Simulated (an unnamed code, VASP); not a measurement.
**Two plane-wave programs on In4Ru**

```
In Ru
1.0
    -3.28498    3.28498    2.79006
     3.28498   -3.28498    2.79006
     3.28498    3.28498   -2.79006
In Ru
4 1
Direct
  0.00000 0.67264 0.67264
  0.00000 0.32736 0.32736
  0.67264 0.00000 0.67264
  0.32736 0.00000 0.32736
  0.00000 0.00000 0.00000
```

Alike in both runs: task relaxation of cell and atoms; functional PBE; k mesh 4 × 4 × 4; occupations gaussian, width 0.2 eV; no spin polarisation.

```csv
,VASP,unnamed code
version,VASP 6.6.1,unnamed code
potentials or method,"VASP PAW PBE potentials, release 64 (In_d, Ru_pv), cutoff 600 eV","scalar-relativistic, plane waves, PAW"
valence electrons in the cell,66,68
```

The unnamed code gave:

| Quantity | Value |
| --- | --- |
| gap on the k mesh at the Fermi level, each at its own relaxed structure (eV) | none |
| relaxed volume (Å³/atom) | 34.31 |
| relaxed cell length with the largest relative difference (Å) | 6.278 |

**Question.** Which values does VASP return?

**Answer.** gap on the k mesh at the Fermi level, each at its own relaxed structure (eV): none; relaxed volume (Å³/atom): 34.23; relaxed cell length with the largest relative difference (Å): 6.295.

A gap of «none» marks a metal or a gap that the smearing closes. VASP's potentials hold 66 valence electrons a cell and the unnamed code's 68, so a difference there can come from the potentials and not from the codes.

The k mesh is coarse, so the values compare programs but aren't converged. Noted on VASP's run: the volume moved by over 15 %.

Time and hardware:

|  | VASP | unnamed code |
| --- | --- | --- |
| wall time | not given | 32 s |
| run on | 1 core | 1 thread |
| processor | Intel Xeon Platinum 8259CL (Skylake/Cascade Lake) | Intel Xeon Platinum 8488C (Sapphire Rapids) |
| launch command | `mpirun -np 1 vasp_std > vasp.out` | `dft run input.yaml --threads 1 --pin off --max-ram 2560MiB --backend cpu --events-out ev --progress --plain --runs-dir out` |

Each time is that of a single run on a shared host, so it is rough. The unnamed code's time covers its whole relaxation, of 10 steps. The unnamed code was a development build. These times show the scale of the cost.
